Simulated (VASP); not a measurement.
# MgS (I-4m2) in VASP: further runs

The runs below take MgS through relaxation of the atoms, with LDA.

Program: VASP 6.6.1. These are calculated values, not measurements. Logs are shortened: lines on timing, memory, paths and dates and some standing lists are left out, and cuts for length are marked.

## Step 1: The cell of the first run

The structure is tetragonal, space group I-4m2 (No. 119). Conventional cell: a = 3.916 Å, b = 3.916 Å, c = 5.653 Å, α = 90.00°, β = 90.00°, γ = 90.00°. Within 3.2 Å of Mg (site symmetry -4m2) lie 4 S at 2.41 Å. S (site symmetry -4m2) has 4 Mg at 2.41 Å within 3.2 Å.

## Step 2: Relaxation of the atoms, LDA (strained cell)

INCAR reads:

```
PREC = Accurate
ENCUT = 520
EDIFF = 1E-7
ISMEAR = 0
SIGMA = 0.02
LREAL = F
LASPH = T
NELM = 120
ALGO = Normal
ISIF = 2
LWAVE = F
LCHARG = F
GGA = CA
IBRION = 2
NSW = 60
EDIFFG = -0.002
GGA_COMPAT = F
NELMIN = 4
```

KPOINTS reads:

```
Automatic mesh
0
Gamma
  6 6 6
```

POSCAR reads:

```
MgS
1.0
    0.0000000000      2.7689601509      2.8263011648
    2.7689601509      0.0000000000      2.8263011648
    2.7689601509      2.7689601509      0.0000000000
Mg S
1 1
Direct
    0.0000000000      0.0000000000      0.0000000000
    0.2500000000      0.2500000000      0.2500000000
```

Potentials or basis: VASP PAW LDA potentials, release 64 (Mg, S).

Command:

```sh
$ cat potpaw_LDA.64/Mg/POTCAR potpaw_LDA.64/S/POTCAR > POTCAR
$ mpirun -np 1 vasp_std > vasp.out
```

OUTCAR:

```text
PREC = Accurate
   ENCUT = 520
   EDIFF = 1E-7
   ISMEAR = 0
   LREAL = F
   LASPH = T
   NELM = 120
   ISIF = 2
   GGA = CA
   IBRION = 2
   NSW = 60
   EDIFFG = -0.002
   NELMIN = 4

 ion  position               nearest neighbor table
   1  0.000  0.000  0.000-   2 2.41   2 2.41   2 2.41   2 2.41
   2  0.250  0.250  0.250-   1 2.41   1 2.41   1 2.41   1 2.41

  LATTYP: Found a body centered tetragonal cell.
 ALAT       =     3.9159009991
 C/A-ratio  =     1.4434998053

  Lattice vectors:

 A1 = (  -2.7689601509,   0.0000000000,   2.8263011648)
 A2 = (   2.7689601509,   0.0000000000,   2.8263011648)
 A3 = (   0.0000000000,   2.7689601509,  -2.8263011648)

Analysis of symmetry for initial positions (statically):
=====================================================================
 Subroutine PRICEL returns:
 Original cell was already a primitive cell.

 Routine SETGRP: Setting up the symmetry group for a
 body centered tetragonal supercell.

 Subroutine GETGRP returns: Found  8 space group operations
 (whereof  8 operations were pure point group operations)
 out of a pool of 16 trial point group operations.

The static configuration has the point symmetry D_2d.

Analysis of symmetry for dynamics (positions and initial velocities):
=====================================================================
 Subroutine PRICEL returns:
 Original cell was already a primitive cell.

 Routine SETGRP: Setting up the symmetry group for a
 body centered tetragonal supercell.

 Subroutine GETGRP returns: Found  8 space group operations
 (whereof  8 operations were pure point group operations)
 out of a pool of 16 trial point group operations.

The dynamic configuration has the point symmetry D_2d.

 Subroutine INISYM returns: Found  8 space group operations
 (whereof  8 operations are pure point group operations),
 and found     1 'primitive' translations

----------------------------------------------------------------------------------------

                                     Primitive cell

  volume of cell :      43.3393

  direct lattice vectors                    reciprocal lattice vectors
     0.000000000  2.768960151  2.826301165    -0.180573202  0.180573202  0.176909668
     2.768960151  0.000000000  2.826301165     0.180573202 -0.180573202  0.176909668
     2.768960151  2.768960151  0.000000000     0.180573202  0.180573202 -0.176909668

  length of vectors
     3.956654975  3.956654975  3.915900999     0.310661219  0.310661219  0.310661219

  position of ions in fractional coordinates (direct lattice)
     0.000000000  0.000000000  0.000000000
     0.250000000  0.250000000  0.250000000

  ion indices of the primitive-cell ions
   primitive index   ion index
                 1           1
                 2           2

----------------------------------------------------------------------------------------

 KPOINTS: Automatic mesh

Automatic generation of k-mesh.
 Grid dimensions read from file:
 generate k-points for:    6    6    6

 Generating k-lattice:

  Cartesian coordinates                     Fractional coordinates (reciprocal lattice)
    -0.030095534  0.030095534  0.029484945     0.166666667  0.000000000  0.000000000
     0.030095534 -0.030095534  0.029484945     0.000000000  0.166666667  0.000000000
     0.030095534  0.030095534 -0.029484945     0.000000000  0.000000000  0.166666667

  Length of vectors
     0.051776870  0.051776870  0.051776870

  Shift w.r.t. Gamma in fractional coordinates (k-lattice)
     0.000000000  0.000000000  0.000000000

 Subroutine IBZKPT returns following result:
 ===========================================

 Found     30 irreducible k-points:

 Following reciprocal coordinates:
            Coordinates               Weight
  0.000000  0.000000  0.000000      1.000000
  0.166667 -0.000000  0.000000      8.000000
  0.333333 -0.000000  0.000000      8.000000
  0.500000 -0.000000  0.000000      4.000000
  0.166667  0.166667  0.000000      2.000000
  0.333333  0.166667  0.000000      8.000000
[... 16 lines left out ...]
  0.333333  0.000000  0.333333      4.000000
  0.500000  0.000000  0.333333     16.000000
 [... further k-points ...]
   k-points           NKPTS =     30   k-points in BZ     NKDIM =     30   number of bands    NBANDS=      8
   number of dos      NEDOS =    301   number of ions     NIONS =      2
   total plane-waves  NPLWV =  27000
   dimension x,y,z NGX =    30 NGY =   30 NGZ =   30
   dimension x,y,z NGXF=    60 NGYF=   60 NGZF=   60
   ions per type =               1   1
   NGX,Y,Z   is equivalent  to a cutoff of  12.61, 12.61, 12.74 a.u.
   NGXF,Y,Z  is equivalent  to a cutoff of  25.21, 25.21, 25.47 a.u.
 SYSTEM =  unknown system
   PREC   = accura    normal or accurate (medium, high low for compatibility)
   ISTART =      0    job   : 0-new  1-cont  2-samecut
   ICHARG =      2    charge: 1-file 2-atom 10-const
   ISPIN  =      1    spin polarized calculation?
   LNONCOLLINEAR =      F non collinear calculations
   LSORBIT =      F    spin-orbit coupling
   LASPH  =      T    aspherical Exc in radial PAW
   ENCUT  =  520.0 eV  38.22 Ry    6.18 a.u.   7.36  7.36  7.28*2*pi/ulx,y,z
   NELM   =    120;   NELMIN=  4; NELMDL= -5     # of ELM steps
   EDIFF  = 0.1E-06   stopping-criterion for ELM
   LREAL  =      F    real-space projection
   EDIFFG = -.2E-02   stopping-criterion for IOM
   NSW    =     60    number of steps for IOM
   IBRION =      2    ionic relax: 0-MD 1-quasi-New 2-CG
   NFREE  =      1    steps in history (QN), initial steepest desc. (CG)
   ISIF   =      2    stress and relaxation
   ISYM   =      2    0-nonsym 1-usesym 2-fastsym
   POTIM  = 0.5000    time-step for ionic-motion
   TEBEG  =    0.0;   TEEND  =   0.0 temperature during run
   PSTRESS=    0.0 pullay stress
   NELECT =       8.0000    total number of electrons
   NUPDOWN=      -1.0000    fix difference up-down
   EMIN   =  10.00;   EMAX   =-10.00  energy-range for DOS
   EFERMI =   0.00;   METHOD = LEGACY
   ISMEAR =     0;   SIGMA  =   0.02  broadening in eV -4-tet -1-fermi 0-gaus
   EFERMI_NEDOS =   21; number of points for ismear=-14 and -15
   IALGO  =     38    algorithm
   IMIX   =      4    mixing-type and parameters
     AMIX     =   0.40;   BMIX     =  1.00
     AMIX_MAG =   1.60;   BMIX_MAG =  1.00
  volume/ion in A,a.u.               =      21.67       146.23
  Fermi-wavevector in a.u.,A,eV,Ry     =   0.932132  1.761475 11.821702  0.868871
  Thomas-Fermi vector in A             =   2.058698
   LORBIT       =      0    0 simple, 1 ext, 2 COOP (PROOUT), +10 PAW based schemes
   GGA     = CA    functional components
   LHFCALC =     F    Hartree Fock is set to
   AEXX    =    0.0000 exact exchange contribution
   IVDW    =     0    specifies the selected vdW correction
   LEPSILON=     F    determine dielectric tensor
   LRPA    =     F    only Hartree local field effects (RPA)
 conjugate gradient relaxation of ions
 non-spin polarized calculation
 Gauss-broadening in eV      SIGMA  =   0.02
  energy-cutoff  :      520.00
  volume of cell :       43.34
 maximum number of plane-waves:      1195
 NGX is ok and might be reduce to    30

 number of electron       7.9999999 magnetization

 Free energy of the ion-electron system (eV)
  ---------------------------------------------------
  ext. energy  EPLUGINS =         0.00000000
  ---------------------------------------------------
  free energy    TOTEN  =        -9.39215882 eV

  energy without entropy =       -9.39215882  energy(sigma->0) =       -9.39215882

 E-fermi :   1.2981     XC(G=0):  -8.9371

 val. band max:        1.2113699989   @ k =   0.0000   0.0000   0.0000
 cond. band min:       4.6161618197   @ k =   0.0000   0.0000   0.0000
 fundamental gap:      3.4047918208
 Fermi energy:         1.2981199280

 k-point     1 :       0.0000    0.0000    0.0000
  band No.  band energies     occupation
      1     -10.2037      2.00000
      2       1.1544      2.00000
      3       1.2114      2.00000
      4       1.2114      2.00000
      5       4.6162      0.00000
      6       9.0634      0.00000
      7       9.0839      0.00000
      8       9.0839      0.00000

 k-point     2 :       0.1667   -0.0000    0.0000
  band No.  band energies     occupation
      1     -10.0341      2.00000
      2       0.0385      2.00000
      3       1.0672      2.00000
      4       1.1250      2.00000
      5       5.6522      0.00000
      6       8.8363      0.00000
      7       9.3101      0.00000
      8       9.3679      0.00000

 k-point     3 :       0.3333   -0.0000    0.0000
  band No.  band energies     occupation
      1      -9.6506      2.00000
      2      -1.5208      2.00000
      3       0.8756      2.00000
      4       0.9692      2.00000
      5       6.2743      0.00000
      6       8.9196      0.00000
      7       9.1203      0.00000
      8       9.3889      0.00000

 k-point     4 :       0.5000   -0.0000    0.0000
  band No.  band energies     occupation
      1      -9.4289      2.00000
      2      -2.1804      2.00000
      3       0.7886      2.00000
      4       0.8984      2.00000
      5       6.2193      0.00000
      6       8.6228      0.00000
      7       8.8185      0.00000
      8       9.7836      0.00000

 k-point     5 :       0.1667    0.1667    0.0000
  band No.  band energies     occupation
      1      -9.9840      2.00000
      2       0.0431      2.00000
      3       0.8994      2.00000
      4       0.8994      2.00000
      5       5.9625      0.00000
      6       8.2263      0.00000
      7       9.7213      0.00000
      8       9.8615      0.00000

 k-point     6 :       0.3333    0.1667    0.0000
  band No.  band energies     occupation
      1      -9.6729      2.00000
      2      -1.0766      2.00000
      3       0.5631      2.00000
      4       0.6881      2.00000
      5       6.6057      0.00000
      6       8.1503      0.00000
      7       8.8024      0.00000
      8      10.1426      0.00000

 k-point     7 :       0.5000    0.1667    0.0000
  band No.  band energies     occupation
      1      -9.3784      2.00000
      2      -1.8932      2.00000
      3       0.1304      2.00000
      4       0.6826      2.00000
      5       6.8216      0.00000
      6       7.8311      0.00000
      7       9.6302      0.00000
      8       9.9490      0.00000
[... 133 lines left out ...]
 k-point    20 :      -0.3333    0.3333    0.1667
  band No.  band energies     occupation
      1      -9.2406      2.00000
      2      -1.5482      2.00000
      3      -0.6228      2.00000
      4       0.2252      2.00000
      5       6.8304      0.00000
      6       8.2412      0.00000
      7       9.6503      0.00000
      8      10.4979      0.00000

 k-point    21 :      -0.1667    0.3333    0.1667
  band No.  band energies     occupation
      1      -9.3827      2.00000
      2      -1.4334      2.00000
      3      -0.2732      2.00000
      4       0.4631      2.00000
      5       6.7448      0.00000
      6       8.1994      0.00000
      7       8.7242      0.00000
      8      11.0730      0.00000

 k-point    22 :      -0.3333    0.5000    0.1667
  band No.  band energies     occupation
      1      -9.1854      2.00000
      2      -1.5505      2.00000
      3      -0.4475      2.00000
      4      -0.1583      2.00000
      5       6.0474      0.00000
      6       8.0815      0.00000
      7      10.5607      0.00000
      8      10.6261      0.00000

 k-point    23 :       0.3333    0.0000    0.3333
  band No.  band energies     occupation
      1      -9.4606      2.00000
      2      -1.2596      2.00000
      3       0.2835      2.00000
      4       0.2904      2.00000
      5       5.6389      0.00000
      6       7.0877      0.00000
      7      10.6557      0.00000
      8      11.5390      0.00000

 k-point    24 :       0.5000    0.0000    0.3333
  band No.  band energies     occupation
      1      -9.2379      2.00000
      2      -1.5866      2.00000
      3      -0.3160      2.00000
      4       0.2121      2.00000
      5       5.5447      0.00000
      6       7.4361      0.00000
      7      10.7744      0.00000
      8      11.5962      0.00000

 [... further k-points ...]

------------------------ aborting loop because EDIFF is reached ----------------------------------------

  FORCE on cell =-STRESS in cart. coord.  units (eV):
  Direction    XX          YY          ZZ          XY          YZ          ZX
  --------------------------------------------------------------------------------------
  -------------------------------------------------------------------------------------
  Total        0.1075564      0.1075564     -0.0052977      0.0000000      0.0000000      0.0000000
  in kB        3.9761719      3.9761719     -0.1958449      0.0000000      0.0000000      0.0000000
  external PRESSURE =       2.5854996 kB  Pullay stress =       0.0000000 kB

 VOLUME and BASIS-vectors are now :
 -----------------------------------------------------------------------------
  energy-cutoff  :      520.00
  volume of cell :       43.34
      direct lattice vectors                 reciprocal lattice vectors
     0.000000000  2.768960151  2.826301165    -0.180573202  0.180573202  0.176909668
     2.768960151  0.000000000  2.826301165     0.180573202 -0.180573202  0.176909668
     2.768960151  2.768960151  0.000000000     0.180573202  0.180573202 -0.176909668

 POSITION                                       TOTAL-FORCE (eV/Angst)
 -----------------------------------------------------------------------------------
      0.00000      0.00000      0.00000         0.000000      0.000000      0.000000
      1.38448      1.38448      1.41315        -0.000000     -0.000000     -0.000000
 -----------------------------------------------------------------------------------
    total drift:                               -0.000000     -0.000000     -0.000000

  FREE ENERGIE OF THE ION-ELECTRON SYSTEM (eV)
  ---------------------------------------------------
  free  energy   TOTEN  =        -9.3921588196 eV

  energy  without entropy=       -9.3921588196  energy(sigma->0) =       -9.39215882

 reached required accuracy - stopping structural energy minimisation
```

It took 6.9 s on 1 thread of Intel Xeon 8481C, shared host; peak memory 0.15 GiB.

Results:

```
Free energy             : -9.3922 eV
Pressure after relaxing : 0.3 GPa
Band gap on the k mesh  : 3.40 eV
```

Final structure:
```yaml
crystal:
  lattice:
    - [0.00000, 2.76896, 2.82630]
    - [2.76896, 0.00000, 2.82630]
    - [2.76896, 2.76896, 0.00000]
  atoms:
    - { symbol: Mg, position: [0.00000, 0.00000, 0.00000] }
    - { symbol: S, position: [0.25000, 0.25000, 0.25000] }
```

Caveat: the cell differs from its parent crystal (strained cell).

## Step 3: Relaxation of the atoms, LDA (strained cell)

INCAR reads:

```
SYSTEM = MgS
PREC = Accurate ; ENCUT = 520
EDIFF = 1E-7 ; ISMEAR = 0
SIGMA = 0.02 ; LREAL = .False.
LASPH = .True. ; NELM = 120
ALGO = Normal ; ISIF = 2
LWAVE = .False. ; LCHARG = .False.
GGA = CA ; IBRION = 2
NSW = 60 ; EDIFFG = -0.002
GGA_COMPAT = .False. ; NELMIN = 4
```

KPOINTS reads:

```
Automatic mesh
0
Gamma
  6 6 6
  0 0 0
```

POSCAR reads:

```
MgS
1.0
    0.0000000000      2.7689601509      2.8137110220
    2.7689601509      0.0000000000      2.8137110220
    2.7689601509      2.7689601509      0.0000000000
Mg S
1 1
Direct
    0.0000000000      0.0000000000      0.0000000000
    0.2500000000      0.2500000000      0.2500000000
```

Potentials or basis: VASP PAW LDA potentials, release 64 (Mg, S).

Command:

```sh
$ cat potpaw_LDA.64/Mg/POTCAR potpaw_LDA.64/S/POTCAR > POTCAR
$ mpirun -np 1 vasp_std > vasp.out
```

Run time: 8.2 s. Hardware: 1 thread of Intel Xeon 8481C, shared host; peak memory 0.15 GiB.

Results (log left out):

| Item | Value |
| --- | --- |
| Free energy | -9.3919 eV |
| Pressure after relaxing | 0.6 GPa |
| Band gap on the k mesh | 3.43 eV |

Stress tensor (GPa, compression positive):
```
0.66 0.00 0.00
0.00 0.66 0.00
0.00 0.00 0.34
```

Final structure:
```cif
data_structure
_symmetry_space_group_name_H-M 'P 1'
_symmetry_Int_Tables_number 1
_cell_length_a 3.9477
_cell_length_b 3.9477
_cell_length_c 3.9159
_cell_angle_alpha 60.266
_cell_angle_beta 60.266
_cell_angle_gamma 59.468
_cell_volume 43.15
loop_
_atom_site_label
_atom_site_type_symbol
_atom_site_fract_x
_atom_site_fract_y
_atom_site_fract_z
_atom_site_occupancy
Mg1 Mg 0.00000 0.00000 0.00000 1
S1 S 0.25000 0.25000 0.25000 1
```

Levels at points of the mesh, in eV from the valence-band top:
| k point | band 2 | band 3 | band 4 | band 5 | band 6 | band 7 |
| --- | --- | --- | --- | --- | --- | --- |
| (0.00, 0.00, 0.00) | -0.04 | 0.00 | 0.00 | 3.43 | 7.87 | 7.89 |
| (0.50, 0.00, 0.00) | -3.40 | -0.41 | -0.32 | 5.03 | 7.44 | 7.60 |
| (0.50, 0.50, 0.00) | -3.10 | -1.08 | -1.08 | 3.62 | 5.56 | 11.23 |
| (0.50, 0.00, 0.50) | -3.02 | -1.17 | -1.16 | 3.58 | 5.44 | 11.42 |

Caveat: the cell differs from its parent crystal (strained cell).
